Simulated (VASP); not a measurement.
A run of VASP 6.6.1 is set up as follows.

File INCAR:

```
SYSTEM = AlNi
ALGO     = Normal         ! electronic algorithm
EDIFF    = 1E-6           ! SCF threshold, eV
ENCUT    = 600            ! plane-wave cutoff, eV
GGA      = PE             ! functional
GGA_COMPAT= .FALSE.      
ISIF     = 2              ! what is computed and relaxed
ISMEAR   = 0              ! smearing method
IVDW     = 12             ! dispersion correction
LASPH    = .TRUE.         ! aspherical terms in the spheres
LCHARG   = .FALSE.        ! write CHGCAR
LREAL    = .FALSE.        ! projectors in reciprocal space
LWAVE    = .FALSE.        ! write WAVECAR
NBANDS   = 14             ! bands
NELM     = 120            ! most SCF steps
PREC     = Accurate       ! precision mode
SIGMA    = 0.1            ! smearing width, eV
```

The input KPOINTS:

```
k-points
0
G
  6 6 6
  0 0 0
```

Contents of POSCAR:

```
AlNi
1.0
    2.8600000000      0.0000000000      0.0000000000
    0.0000000000      2.8600000000      0.0000000000
    0.0000000000      0.0000000000      2.8600000000
Ni Al
1 1
Direct
    0.0000000000      0.0000000000      0.0000000000
    0.5000000000      0.5000000000      0.5000000000
```

Potentials or basis: VASP PAW PBE potentials, release 64 (Ni, Al).

The run is started by

```sh
$ cat potpaw_PBE.64/Ni/POTCAR potpaw_PBE.64/Al/POTCAR > POTCAR
$ mpirun -np 1 vasp_std > vasp.out
```

(1) What does it give for the pressure?

(2) What does it give for the dispersion energy per atom?

Answers

(1) -0.3 GPa.

(2) -0.453 eV.

Caveat: the k points lie up to 0.37 Å⁻¹ apart, too coarse for converged energies and pressures of a metal.

Timing: the PBE+D3(BJ) single point behind this (2 atoms in its input) took 4.2 s on one MPI rank of Intel Xeon 8481C. The host was shared with other jobs.
